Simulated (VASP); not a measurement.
# Ti24H2O47 (a cell with a defect) in VASP: single point with PBEsol

Aim: the single point of Ti24H2O47 (a cell with a defect) with PBEsol.

All numbers are computed with VASP 6.6.1; they aren't measurements. Logs are shortened: lines on timing, memory, paths and dates and some standing lists are left out, and cuts for length are marked.

## 1. The cell of the first run

The cell holds a defect, 73 atoms: a = 9.183 Å, b = 9.183 Å, c = 8.817 Å, α = 90.00°, β = 90.00°, γ = 90.00°.

## 2. Single point, PBEsol

Input file INCAR:

```
SYSTEM = Ti24H2O47
PREC     = Accurate       ! precision mode
ENCUT    = 520            ! plane-wave cutoff, eV
EDIFF    = 1E-6           ! SCF threshold, eV
ISMEAR   = -1             ! smearing method
SIGMA    = 0.05           ! smearing width, eV
LREAL    = Auto         
LASPH    = .TRUE.         ! aspherical terms in the spheres
NELM     = 120            ! most SCF steps
ALGO     = Normal         ! electronic algorithm
ISIF     = 2              ! what is computed and relaxed
LWAVE    = .FALSE.        ! write WAVECAR
LCHARG   = .FALSE.        ! write CHGCAR
GGA      = PS             ! functional
NBANDS   = 328            ! bands
ISYM     = 0            
GGA_COMPAT= .FALSE.
```

Input file KPOINTS:

```
Automatic mesh
0
Gamma
  1 1 1
  0.25 0.25 0.25
```

Input file POSCAR:

```
Ti24H2O47
1.0
    9.1828280000      0.0000000000      0.0000000000
    0.0000000000      9.1828280000      0.0000000000
    0.0000000000      0.0000000000      8.8166120000
Ti O H
24 47 2
Direct
    0.9934820000      0.0093640000      0.0009730000
    0.0050840000      0.9896580000      0.3299820000
    0.0135080000      0.9974670000      0.6719370000
    0.0015500000      0.4996760000      0.0002910000
    0.0001260000      0.5024490000      0.3337670000
    0.0017840000      0.5036330000      0.6667800000
    0.5033520000      0.0012850000      0.0018750000
    0.4991230000      0.0015110000      0.3353550000
    0.5005550000      0.0025680000      0.6684800000
    0.5134550000      0.4890120000      0.0012010000
    0.4816940000      0.5191440000      0.3148280000
    0.4840820000      0.5211340000      0.6875700000
    0.2482280000      0.2480900000      0.1680790000
    0.2498270000      0.2533730000      0.4998340000
    0.2553630000      0.2549750000      0.8350630000
    0.2456030000      0.7556170000      0.1656270000
    0.2532070000      0.7497100000      0.5012500000
    0.2474480000      0.7572560000      0.8369620000
    0.7503320000      0.2510830000      0.1696900000
    0.7748420000      0.2281790000      0.5010590000
    0.7520420000      0.2524830000      0.8322510000
    0.7477800000      0.7475440000      0.1671400000
    0.7496530000      0.7534060000      0.5025410000
    0.7547700000      0.7542260000      0.8344290000
    0.1541920000      0.1537860000      0.9991440000
    0.1569130000      0.1513450000      0.3347600000
    0.1573060000      0.1512090000      0.6692410000
    0.1505060000      0.6561020000      0.0012020000
    0.1556350000      0.6521480000      0.3336260000
    0.1562350000      0.6517890000      0.6681530000
    0.6520540000      0.1572050000      0.0007190000
    0.6522510000      0.1572120000      0.3398190000
    0.6524350000      0.1574590000      0.6628690000
    0.6565880000      0.6496220000      0.0006560000
    0.6520620000      0.6473790000      0.3373060000
    0.6522210000      0.6492380000      0.6652320000
    0.3535720000      0.3463480000      0.0015610000
    0.3536860000      0.3507850000      0.3369400000
    0.3557150000      0.3508900000      0.6650470000
    0.3469680000      0.8523750000      0.0011370000
    0.3510700000      0.8467600000      0.3342380000
    0.3507520000      0.8473540000      0.6686540000
    0.8458590000      0.3508590000      0.0015150000
    0.8456360000      0.3503820000      0.3393140000
    0.8457770000      0.3506800000      0.6624810000
    0.8491950000      0.8487240000      0.0031150000
    0.8516860000      0.8457680000      0.3331510000
    0.8517970000      0.8459050000      0.6674800000
    0.0997910000      0.4015140000      0.1678870000
    0.0999490000      0.4012340000      0.5016250000
    0.1007630000      0.4025680000      0.8341910000
    0.1005950000      0.9056510000      0.1648490000
    0.1033690000      0.8994880000      0.5010050000
    0.0973700000      0.9023680000      0.8375200000
    0.5966260000      0.4038160000      0.1764400000
    0.5995240000      0.4066430000      0.8260470000
    0.6004480000      0.9023370000      0.1681880000
    0.6017030000      0.9030600000      0.5007200000
    0.6014960000      0.9031480000      0.8342990000
    0.4052510000      0.0985730000      0.1683060000
    0.4039790000      0.0972540000      0.5015970000
    0.4054390000      0.0985060000      0.8338330000
    0.3992990000      0.6022890000      0.1550560000
    0.4088700000      0.5937400000      0.5013170000
    0.4009360000      0.6038550000      0.8471410000
    0.9031160000      0.1012850000      0.1715640000
    0.9117430000      0.0917880000      0.5012730000
    0.9014780000      0.0996120000      0.8307050000
    0.9043490000      0.5975570000      0.1685110000
    0.9056320000      0.5987620000      0.5006850000
    0.9043170000      0.5976360000      0.8339670000
    0.5758570000      0.3671660000      0.5011170000
    0.6369890000      0.4281830000      0.5006600000
```

Potentials or basis: VASP PAW PBE potentials, release 64 (Ti_sv, O, H).

The run is started by

```sh
$ cat potpaw_PBE.64/Ti_sv/POTCAR potpaw_PBE.64/O/POTCAR potpaw_PBE.64/H/POTCAR > POTCAR
$ mpirun -np 1 vasp_std > vasp.out
```

OUTCAR:

```text
SYSTEM = Ti24H2O47
   PREC = Accurate
   ENCUT = 520
   EDIFF = 1E-6
   ISMEAR = -1
   LREAL = Auto
   LASPH = .TRUE.
   NELM = 120
   ISIF = 2
   GGA = PS
   ISYM = 0

 ion  position               nearest neighbor table
   1  0.993  0.009  0.001-  68 1.91  66 1.91  46 1.98  25 1.98  54 1.99  52 1.99   2 2.91   3 2.91

   2  0.005  0.990  0.330-  52 1.87  47 1.93  53 1.94  66 1.97  67 1.97  26 2.04   1 2.91
   3  0.014  0.997  0.672-  54 1.87  27 1.93  53 1.94  67 1.97  68 1.97  48 2.04   1 2.91
   4  0.002  0.500  0.000-  71 1.94  51 1.94  69 1.95  49 1.95  43 1.98  28 1.98
   5  0.000  0.502  0.334-  69 1.91  70 1.92  49 1.96  50 1.97  29 1.98  44 1.99
   6  0.002  0.504  0.667-  70 1.92  71 1.93  50 1.95  30 1.97  51 1.97  45 2.01
   7  0.503  0.001  0.002-  60 1.94  57 1.94  62 1.95  59 1.95  31 1.98  40 1.98
   8  0.499  0.002  0.335-  61 1.92  60 1.93  58 1.96  57 1.97  41 1.97  32 2.01
   9  0.501  0.003  0.668-  62 1.91  61 1.93  59 1.96  58 1.97  42 1.98  33 1.99
  10  0.513  0.489  0.001-  56 1.89  55 1.89  37 1.97  34 1.98  63 2.01  65 2.01  12 2.79  11 2.79

  11  0.482  0.519  0.315-  63 1.77  64 1.90  55 1.93  38 1.95  35 1.97  10 2.79
  12  0.484  0.521  0.688-  65 1.77  64 1.90  56 1.93  36 1.95  39 1.97  10 2.79
  13  0.248  0.248  0.168-  26 1.91  25 1.93  49 1.96  37 1.98  60 1.99  38 2.01
  14  0.250  0.253  0.500-  26 1.93  50 1.93  38 1.94  27 1.96  39 1.97  61 2.01
  15  0.255  0.255  0.835-  37 1.92  25 1.95  51 1.96  27 1.96  39 1.97  62 1.99
  16  0.246  0.756  0.166-  52 1.92  28 1.92  40 1.94  29 1.94  41 1.96  63 2.00  18 2.90
  17  0.253  0.750  0.501-  30 1.94  41 1.94  42 1.95  53 1.95  29 1.95  64 2.02
  18  0.247  0.757  0.837-  54 1.92  40 1.92  28 1.94  42 1.95  30 1.96  65 1.99  16 2.90
  19  0.750  0.251  0.170-  31 1.94  32 1.95  43 1.95  44 1.96  66 1.96  55 1.99
  20  0.775  0.228  0.501-  67 1.77  32 1.93  45 1.93  44 1.93  33 1.93
  21  0.752  0.252  0.832-  43 1.95  45 1.95  31 1.95  33 1.96  68 1.96  56 1.99
  22  0.748  0.748  0.167-  34 1.91  46 1.95  57 1.96  47 1.97  35 1.97  69 1.99
  23  0.750  0.753  0.503-  48 1.93  58 1.93  36 1.94  47 1.96  35 1.97  70 2.02
  24  0.755  0.754  0.834-  48 1.92  46 1.93  59 1.96  34 1.97  71 1.99  36 2.01
  25  0.154  0.154  0.999-  13 1.93  15 1.95   1 1.98
  26  0.157  0.151  0.335-  13 1.91  14 1.93   2 2.04
  27  0.157  0.151  0.669-   3 1.93  14 1.96  15 1.96
  28  0.151  0.656  0.001-  16 1.92  18 1.94   4 1.98
  29  0.156  0.652  0.334-  16 1.94  17 1.95   5 1.98
  30  0.156  0.652  0.668-  17 1.94  18 1.96   6 1.97
[... 39 lines left out ...]
  70  0.906  0.599  0.501-   6 1.92   5 1.92  23 2.02
  71  0.904  0.598  0.834-   6 1.93   4 1.94  24 1.99
  72  0.576  0.367  0.501-  73 0.79
  73  0.637  0.428  0.501-  72 0.79

IMPORTANT INFORMATION: All symmetrisations will be switched off!
NOSYMM: (Re-)initialisation of all symmetry stuff for point group C_1.

----------------------------------------------------------------------------------------

                                     Primitive cell

  volume of cell :     743.4549

[... 225 lines left out ...]
   EFERMI_NEDOS =   21; number of points for ismear=-14 and -15
   IALGO  =     38    algorithm
   IMIX   =      4    mixing-type and parameters
     AMIX     =   0.40;   BMIX     =  1.00
     AMIX_MAG =   1.60;   BMIX_MAG =  1.00
  volume/ion in A,a.u.               =      10.18        68.73
  Fermi-wavevector in a.u.,A,eV,Ry     =   1.500106  2.834789 30.617438  2.250318
  Thomas-Fermi vector in A             =   2.611649
   LORBIT       =      0    0 simple, 1 ext, 2 COOP (PROOUT), +10 PAW based schemes
   GGA     = PS    functional components
   LHFCALC =     F    Hartree Fock is set to
   AEXX    =    0.0000 exact exchange contribution
   IVDW    =     0    specifies the selected vdW correction
   LEPSILON=     F    determine dielectric tensor
   LRPA    =     F    only Hartree local field effects (RPA)
 non-spin polarized calculation
  energy-cutoff  :      520.00
  volume of cell :      743.45
 maximum number of plane-waves:     20027
 NGX is ok and might be reduce to    70

 number of electron     572.0000009 magnetization

 Free energy of the ion-electron system (eV)
  ---------------------------------------------------
  ext. energy  EPLUGINS =         0.00000000
  ---------------------------------------------------
  free energy    TOTEN  =      -669.96784659 eV

  energy without entropy =     -669.75590120  energy(sigma->0) =     -669.86187389

 E-fermi :   6.8439     XC(G=0): -11.7112

 val. band max:        6.8357820355   @ k =   0.2500   0.2500   0.2500
 cond. band min:       6.8478013159   @ k =   0.2500  -0.2500   0.2500
 fundamental gap:      0.0120192804
 Fermi energy:         6.8438864549

 k-point     1 :       0.2500    0.2500    0.2500
  band No.  band energies     occupation
      1     -51.7005      2.00000
      2     -51.6923      2.00000
      3     -51.6824      2.00000
      4     -51.6724      2.00000
      5     -51.6650      2.00000
      6     -51.6644      2.00000
[... 1193 lines left out ...]
    297       7.2889      0.00027
    298       7.3185      0.00015
 [bands above 298 left out]

------------------------ aborting loop because EDIFF is reached ----------------------------------------

  FORCE on cell =-STRESS in cart. coord.  units (eV):
  Direction    XX          YY          ZZ          XY          YZ          ZX
  --------------------------------------------------------------------------------------
  -------------------------------------------------------------------------------------
  Total        9.0668059      9.1586127     14.0011921     -9.8614129      0.0242239      0.0868136
  in kB       19.5393573     19.7372049     30.1731720    -21.2517695      0.0522035      0.1870871
  external PRESSURE =      23.1499114 kB  Pullay stress =       0.0000000 kB

 VOLUME and BASIS-vectors are now :
 -----------------------------------------------------------------------------
  energy-cutoff  :      520.00
  volume of cell :      743.45
      direct lattice vectors                 reciprocal lattice vectors
     9.182828000  0.000000000  0.000000000     0.108898914  0.000000000  0.000000000
     0.000000000  9.182828000  0.000000000     0.000000000  0.108898914  0.000000000
     0.000000000  0.000000000  8.816612000     0.000000000  0.000000000  0.113422253

 POSITION                                       TOTAL-FORCE (eV/Angst)
 -----------------------------------------------------------------------------------
      9.12297      0.08599      0.00858        -0.051278      0.057133      0.013139
      0.04669      9.08786      2.90932         0.065923     -0.017118      0.076710
      0.12404      9.15957      5.92421         0.023510     -0.056749     -0.050435
      0.01423      4.58844      0.00257        -0.026259     -0.017481      0.014466
      0.00116      4.61390      2.94269         0.028425      0.004673     -0.000800
      0.01638      4.62478      5.87874         0.007983     -0.000619      0.021512
[... 65 lines left out ...]
      5.28800      3.37162      4.41815        -0.014033     -0.006068      0.006272
      5.84936      3.93193      4.41412        -0.000015      0.013071     -0.005569
 -----------------------------------------------------------------------------------
    total drift:                                0.030819     -0.022016      0.018120

  FREE ENERGIE OF THE ION-ELECTRON SYSTEM (eV)
  ---------------------------------------------------
  free  energy   TOTEN  =      -669.9678465862 eV

  energy  without entropy=     -669.7559011983  energy(sigma->0) =     -669.86187389
```

Run time: 56 min. Hardware: 1 thread of Oxide Virtual Turin-like, shared host; peak memory 1 GiB.

What came out:

```yaml
Free_energy: -669.9678 eV
Pressure: 2.3 GPa
Largest_force: 0.145 eV/Å
Band_gap_on_the_k_mesh: 0.01 eV
```

Forces in eV/Å, atoms in the order of the input:
```
Ti  -0.051  0.057  0.013
Ti   0.066 -0.017  0.077
Ti   0.024 -0.057 -0.050
Ti  -0.026 -0.017  0.014
Ti   0.028  0.005 -0.001
Ti   0.008 -0.001  0.022
Ti   0.011  0.025 -0.004
Ti   0.015 -0.030 -0.024
Ti  -0.016 -0.026 -0.008
Ti   0.072 -0.064  0.008
Ti   0.001 -0.027  0.119
Ti   0.027  0.005 -0.121
Ti   0.073  0.008 -0.043
Ti   0.060 -0.023  0.011
Ti   0.006 -0.072 -0.020
Ti  -0.007  0.037  0.052
Ti  -0.025  0.023  0.004
Ti  -0.046  0.014 -0.044
Ti  -0.081  0.077 -0.077
Ti  -0.069  0.060  0.002
Ti  -0.082  0.083  0.075
Ti   0.062 -0.003  0.026
Ti   0.034 -0.059 -0.012
Ti  -0.002 -0.059  0.021
O   -0.071 -0.059  0.055
O   -0.107 -0.044  0.013
O   -0.086 -0.006 -0.036
O   -0.006 -0.056 -0.001
O    0.005 -0.076  0.023
O    0.005 -0.050  0.027
O   -0.020 -0.111  0.013
O   -0.009 -0.033  0.004
O   -0.017 -0.007 -0.017
O   -0.092 -0.038 -0.008
O   -0.056 -0.035 -0.001
O   -0.014 -0.025 -0.006
O    0.026  0.083  0.014
O    0.029  0.018  0.009
O    0.034  0.047  0.002
O    0.052  0.013 -0.001
O    0.058 -0.011 -0.026
O    0.074 -0.009 -0.024
O    0.106  0.021 -0.013
O    0.010  0.028  0.016
O    0.035  0.010 -0.002
O    0.060  0.067 -0.054
O    0.012  0.087  0.029
O    0.043  0.114 -0.007
O    0.035 -0.033  0.010
O    0.009 -0.013 -0.017
O    0.022 -0.047 -0.023
O   -0.071 -0.002 -0.126
O   -0.057  0.064  0.002
O    0.007  0.067  0.123
O    0.017  0.078  0.065
O   -0.088 -0.037 -0.070
O    0.042 -0.025  0.023
O    0.016 -0.005  0.015
O    0.035 -0.036 -0.010
O   -0.067  0.048  0.008
O   -0.056  0.059 -0.009
O   -0.039  0.066  0.001
O    0.036  0.021 -0.120
O    0.027 -0.009 -0.018
O   -0.026 -0.049  0.125
O    0.033 -0.082  0.002
O    0.050 -0.068 -0.010
O    0.096 -0.028 -0.013
O   -0.061  0.035 -0.002
O   -0.056  0.060  0.009
O   -0.043  0.062 -0.013
H   -0.014 -0.006  0.006
H    0.000  0.013 -0.006
```

Stress tensor (GPa, compression positive):
```
 1.95 -2.13  0.02
-2.13  1.97  0.01
 0.02  0.01  3.02
```

Caveat: the smearing spreads over this small gap; the PAW data sets were made with another functional, which shifts forces and pressure a little.
